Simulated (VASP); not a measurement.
Set up this calculation in VASP 6.6.1, as the native input.

| Quantity | Value |
| --- | --- |
| Task | single point |
| Functional | PBE |
| Potentials or basis | VASP PAW PBE potentials, release 64 (Ga_d, Sb) |
| Cutoff | 520 eV |
| k mesh | 16 × 16 × 16 |
| Occupations | gaussian, width 0.15 eV |
| Spin | no spin polarisation |
| Dipole correction | no |
| Further INCAR settings | ALGO = Normal; EDIFF = 1e-07; NBANDS = 16 |

The structure of GaSb lies in POSCAR:

```
GaSb
1.0
   -2.6366500000      2.6366500000      1.7708000000
    2.6366500000     -2.6366500000      1.7708000000
    2.6366500000      2.6366500000     -1.7708000000
Ga Sb
1 1
Direct
    0.2500000000      0.7500000000      0.5000000000
    0.0000000000      0.0000000000      0.0000000000
```

The input as run:

INCAR

```
SYSTEM = GaSb
ALGO = Normal
EDIFF = 1E-7
ENCUT = 520
GGA = PE
ISIF = 2
ISMEAR = 0
LASPH = .True.
LCHARG = .False.
LREAL = .False.
LWAVE = .False.
NBANDS = 16
NELM = 80
PREC = Accurate
SIGMA = 0.15
```

KPOINTS

```
k-points
0
Gamma
  16 16 16
  0 0 0
```

Potentials or basis: VASP PAW PBE potentials, release 64 (Ga_d, Sb).

Command:

```sh
$ cat potpaw_PBE.64/Ga_d/POTCAR potpaw_PBE.64/Sb/POTCAR > POTCAR
$ mpirun -np 1 vasp_std > vasp.out
```

Results of the run:

```yaml
Pressure: 1.0 GPa
Band_gap_on_the_k_mesh: zero (bands 9 and 10 overlap by 4.73 eV)
```

Caveat: spin-orbit coupling is left out, which moves the levels of the heavy elements.

Wall time 94 s on 1 thread of Intel(R) Xeon(R) Platinum 8488C (Sapphire Rapids), with other jobs on the host, peak memory 0.4 GiB.
